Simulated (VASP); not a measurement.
# CdSnO2 (P4mm) in VASP: single point with PBE

Aim: the single point of CdSnO2 with PBE.

Program: VASP 6.6.1. These are calculated values, not measurements. Logs are shortened: lines on timing, memory, paths and dates and some standing lists are left out, and cuts for length are marked.

### Step 1. The cell of the first run

It takes space group P4mm (No. 99, tetragonal). The conventional cell has a = 4.005 Å, b = 4.005 Å, c = 4.689 Å, α = 90.00°, β = 90.00°, γ = 90.00°. Cd (site symmetry 4mm) has 4 O at 2.23 Å within 2.9 Å. Within 3.0 Å of Sn (site symmetry 4mm) lie 4 O at 2.24 Å. O (site symmetry 2mm) has 2 Cd at 2.23 Å and 2 Sn at 2.24 Å and 4 O at 2.83 Å within 2.9 Å.

### Step 2. Single point, PBE

Input file INCAR:

```
PREC     = Accurate       # precision mode
ENCUT    = 700            # plane-wave cutoff, eV
EDIFF    = 1E-6           # SCF threshold, eV
ISMEAR   = 0              # smearing method
SIGMA    = 0.15           # smearing width, eV
LREAL    = False          # projectors in reciprocal space
LASPH    = True           # aspherical terms in the spheres
NELM     = 120            # most SCF steps
ALGO     = Normal         # electronic algorithm
ISIF     = 2              # what is computed and relaxed
LWAVE    = False          # write WAVECAR
LCHARG   = False          # write CHGCAR
GGA      = PE             # functional
NBANDS   = 31             # bands
GGA_COMPAT= False
```

Input file KPOINTS:

```
regular mesh
0
Gamma
  4 4 3
```

Input file POSCAR:

```
CdSnO2
1.0
    4.0052014132      0.0000000000      0.0000000000
    0.0000000000      4.0052014132      0.0000000000
    0.0000000000      0.0000000000      4.6890035244
Cd Sn O
1 1 2
Direct
    0.5000000000      0.5000000000      0.7911083668
    0.0000000000      0.0000000000      0.2110180121
    0.0000000000      0.5000000000     -0.0010631895
    0.5000000000      0.0000000000     -0.0010631895
```

Potentials or basis: VASP PAW PBE potentials, release 64 (Cd_sv_GW, Sn_d, O).

Command:

```bash
$ cat potpaw_PBE.64/Cd_sv_GW/POTCAR potpaw_PBE.64/Sn_d/POTCAR potpaw_PBE.64/O/POTCAR > POTCAR
$ mpirun -np 1 vasp_std > vasp.out
```

OUTCAR:

```text
PREC = Accurate
   ENCUT = 700
   EDIFF = 1E-6
   ISMEAR = 0
   LREAL = False
   LASPH = True
   NELM = 120
   ISIF = 2
   GGA = PE

 ion  position               nearest neighbor table
   1  0.500  0.500  0.791-   3 2.23   4 2.23   4 2.23   3 2.23
   2  0.000  0.000  0.211-   3 2.24   4 2.24   3 2.24   4 2.24
   3  0.000  0.500  0.999-   1 2.23   1 2.23   2 2.24   2 2.24
   4  0.500  0.000  0.999-   1 2.23   1 2.23   2 2.24   2 2.24

  LATTYP: Found a simple tetragonal cell.
 ALAT       =     4.0052014132
 C/A-ratio  =     1.1707285204

  Lattice vectors:

 A1 = (   4.0052014132,   0.0000000000,   0.0000000000)
 A2 = (   0.0000000000,   4.0052014132,   0.0000000000)
 A3 = (   0.0000000000,   0.0000000000,   4.6890035244)

Analysis of symmetry for initial positions (statically):
=====================================================================
 Subroutine PRICEL returns:
 Original cell was already a primitive cell.

 Routine SETGRP: Setting up the symmetry group for a
 simple tetragonal supercell.

 Subroutine GETGRP returns: Found  8 space group operations
 (whereof  8 operations were pure point group operations)
 out of a pool of 16 trial point group operations.

The static configuration has the point symmetry C_4v.

Analysis of symmetry for dynamics (positions and initial velocities):
=====================================================================
 Subroutine PRICEL returns:
 Original cell was already a primitive cell.

 Routine SETGRP: Setting up the symmetry group for a
 simple tetragonal supercell.

 Subroutine GETGRP returns: Found  8 space group operations
 (whereof  8 operations were pure point group operations)
 out of a pool of 16 trial point group operations.

The dynamic configuration has the point symmetry C_4v.

 Subroutine INISYM returns: Found  8 space group operations
 (whereof  8 operations are pure point group operations),
 and found     1 'primitive' translations

----------------------------------------------------------------------------------------

                                     Primitive cell

  volume of cell :      75.2193
[... 73 lines left out ...]
   ICHARG =      2    charge: 1-file 2-atom 10-const
   ISPIN  =      1    spin polarized calculation?
   LNONCOLLINEAR =      F non collinear calculations
   LSORBIT =      F    spin-orbit coupling
   LASPH  =      T    aspherical Exc in radial PAW
   ENCUT  =  700.0 eV  51.45 Ry    7.17 a.u.   8.64  8.64 10.12*2*pi/ulx,y,z
   NELM   =    120;   NELMIN=  2; NELMDL= -5     # of ELM steps
   EDIFF  = 0.1E-05   stopping-criterion for ELM
   LREAL  =      F    real-space projection
   EDIFFG = 0.1E-04   stopping-criterion for IOM
   NSW    =      0    number of steps for IOM
   IBRION =     -1    ionic relax: 0-MD 1-quasi-New 2-CG
   NFREE  =      0    steps in history (QN), initial steepest desc. (CG)
   ISIF   =      2    stress and relaxation
   ISYM   =      2    0-nonsym 1-usesym 2-fastsym
   POTIM  = 0.5000    time-step for ionic-motion
   TEBEG  =    0.0;   TEEND  =   0.0 temperature during run
   PSTRESS=    0.0 pullay stress
   NELECT =      46.0000    total number of electrons
   NUPDOWN=      -1.0000    fix difference up-down
   EMIN   =  10.00;   EMAX   =-10.00  energy-range for DOS
   EFERMI =   0.00;   METHOD = LEGACY
   ISMEAR =     0;   SIGMA  =   0.15  broadening in eV -4-tet -1-fermi 0-gaus
   EFERMI_NEDOS =   21; number of points for ismear=-14 and -15
   IALGO  =     38    algorithm
   IMIX   =      4    mixing-type and parameters
     AMIX     =   0.40;   BMIX     =  1.00
     AMIX_MAG =   1.60;   BMIX_MAG =  1.00
  volume/ion in A,a.u.               =      18.80       126.90
  Fermi-wavevector in a.u.,A,eV,Ry     =   1.389583  2.625930 26.272029  1.930940
  Thomas-Fermi vector in A             =   2.513599
   LORBIT       =      0    0 simple, 1 ext, 2 COOP (PROOUT), +10 PAW based schemes
   GGA     = PE    functional components
   LHFCALC =     F    Hartree Fock is set to
   AEXX    =    0.0000 exact exchange contribution
   IVDW    =     0    specifies the selected vdW correction
   LEPSILON=     F    determine dielectric tensor
   LRPA    =     F    only Hartree local field effects (RPA)
 non-spin polarized calculation
 Gauss-broadening in eV      SIGMA  =   0.15
  energy-cutoff  :      700.00
  volume of cell :       75.22
 maximum number of plane-waves:      3176
 NGX is ok and might be reduce to    36

 number of electron      45.9999992 magnetization

 Free energy of the ion-electron system (eV)
  ---------------------------------------------------
  ext. energy  EPLUGINS =         0.00000000
  ---------------------------------------------------
  free energy    TOTEN  =       -18.56162047 eV

  energy without entropy =      -18.56162046  energy(sigma->0) =      -18.56162047

 E-fermi :   4.3392     XC(G=0):  -9.7074

 val. band max:        3.7718463676   @ k =   0.5000   0.0000   0.3333
 cond. band min:       4.8931314855   @ k =   0.5000   0.0000   0.0000
 fundamental gap:      1.1212851178
 Fermi energy:         4.3392193618

 k-point     1 :       0.0000    0.0000    0.0000
  band No.  band energies     occupation
      1     -97.3880      2.00000
      2     -58.5739      2.00000
      3     -58.4095      2.00000
      4     -58.4095      2.00000
      5     -16.7361      2.00000
      6     -16.5227      2.00000
[... 397 lines left out ...]
     30      12.2135      0.00000
     31      15.1377      0.00000

------------------------ aborting loop because EDIFF is reached ----------------------------------------

  FORCE on cell =-STRESS in cart. coord.  units (eV):
  Direction    XX          YY          ZZ          XY          YZ          ZX
  --------------------------------------------------------------------------------------
  -------------------------------------------------------------------------------------
  Total        0.1146642      0.1146642      0.0587688      0.0000000      0.0000000      0.0000000
  in kB        2.4423570      2.4423570      1.2517797      0.0000000      0.0000000      0.0000000
  external PRESSURE =       2.0454979 kB  Pullay stress =       0.0000000 kB

 VOLUME and BASIS-vectors are now :
 -----------------------------------------------------------------------------
  energy-cutoff  :      700.00
  volume of cell :       75.22
      direct lattice vectors                 reciprocal lattice vectors
     4.005201413  0.000000000  0.000000000     0.249675334  0.000000000  0.000000000
     0.000000000  4.005201413  0.000000000     0.000000000  0.249675334  0.000000000
     0.000000000  0.000000000  4.689003524     0.000000000  0.000000000  0.213264928

 POSITION                                       TOTAL-FORCE (eV/Angst)
 -----------------------------------------------------------------------------------
      2.00260      2.00260      3.70951         0.000000     -0.000000      0.010480
      0.00000      0.00000      0.98946        -0.000000     -0.000000      0.056013
      0.00000      2.00260      4.68402         0.000000      0.000000     -0.033247
      2.00260      0.00000      4.68402         0.000000     -0.000000     -0.033247
 -----------------------------------------------------------------------------------
    total drift:                                0.000000     -0.000000     -0.002426

  FREE ENERGIE OF THE ION-ELECTRON SYSTEM (eV)
  ---------------------------------------------------
  free  energy   TOTEN  =       -18.5616204727 eV

  energy  without entropy=      -18.5616204641  energy(sigma->0) =      -18.56162047
```

OSZICAR:

```text
N       E                     dE             d eps       ncg     rms          rms(c)
DAV:   1     0.903879153754E+03    0.90388E+03   -0.28644E+04   814   0.255E+03
DAV:   2     0.116871374082E+03   -0.78701E+03   -0.72843E+03   744   0.814E+02
DAV:   3    -0.131309554914E+02   -0.13000E+03   -0.12555E+03  1064   0.314E+02
DAV:   4    -0.227362371727E+02   -0.96053E+01   -0.95744E+01   993   0.949E+01
DAV:   5    -0.230412736659E+02   -0.30504E+00   -0.30496E+00   999   0.195E+01    0.173E+01
DAV:   6    -0.185824348662E+02    0.44588E+01   -0.14843E+01  1349   0.832E+01    0.158E+01
DAV:   7    -0.186325040990E+02   -0.50069E-01   -0.28548E+00   797   0.127E+01    0.104E+01
DAV:   8    -0.186316600050E+02    0.84409E-03   -0.99099E-01  1218   0.120E+01    0.203E+00
DAV:   9    -0.185609736497E+02    0.70686E-01   -0.21540E-01  1211   0.700E+00    0.677E-01
DAV:  10    -0.185612662749E+02   -0.29263E-03   -0.32895E-02   905   0.153E+00    0.209E-01
DAV:  11    -0.185615783275E+02   -0.31205E-03   -0.18933E-03  1067   0.358E-01    0.744E-02
DAV:  12    -0.185616076549E+02   -0.29327E-04   -0.17072E-04  1091   0.263E-01    0.230E-02
DAV:  13    -0.185616175868E+02   -0.99319E-05   -0.38888E-05  1204   0.788E-02    0.106E-02
DAV:  14    -0.185616197120E+02   -0.21252E-05   -0.29453E-06   689   0.296E-02    0.478E-03
DAV:  15    -0.185616204727E+02   -0.76065E-06   -0.22678E-06   755   0.145E-02
   1 F= -.18561620E+02 E0= -.18561620E+02  d E =-.853196E-08
```

Run time: 39 s. Hardware: 1 thread of AMD EPYC 7R13 (Zen 3), shared host; peak memory 0.22 GiB.

Results:

| Property | Result |
| --- | --- |
| Free energy | -18.5616 eV |
| Pressure | 0.2 GPa |
| Largest force | 0.056 eV/Å |
| Band gap on the k mesh | 1.12 eV (least direct gap 1.55 eV) |

Forces in eV/Å, atoms in the order of the input:
```
Cd   0.000  0.000  0.010
Sn   0.000  0.000  0.056
O    0.000  0.000 -0.033
O    0.000  0.000 -0.033
```

Levels at points of the mesh, in eV from the valence-band top:
```csv
k point,band 19,band 20,band 21,band 22,band 23,band 24,band 25,band 26,band 27,band 28
"(0.00, 0.00, 0.00)",-3.93,-2.79,-1.35,-1.35,-1.14,2.29,4.52,6.64,6.64,7.43
"(0.50, 0.00, 0.00)",-3.17,-2.68,-2.26,-2.06,-0.43,1.12,5.48,6.68,7.10,7.16
"(0.50, 0.50, 0.00)",-2.83,-2.83,-1.22,-0.23,-0.13,2.88,2.88,2.94,7.11,8.36
```

Caveat: the k points lie up to 0.45 Å⁻¹ apart; spin-orbit coupling is left out, which moves the levels of the heavy elements.
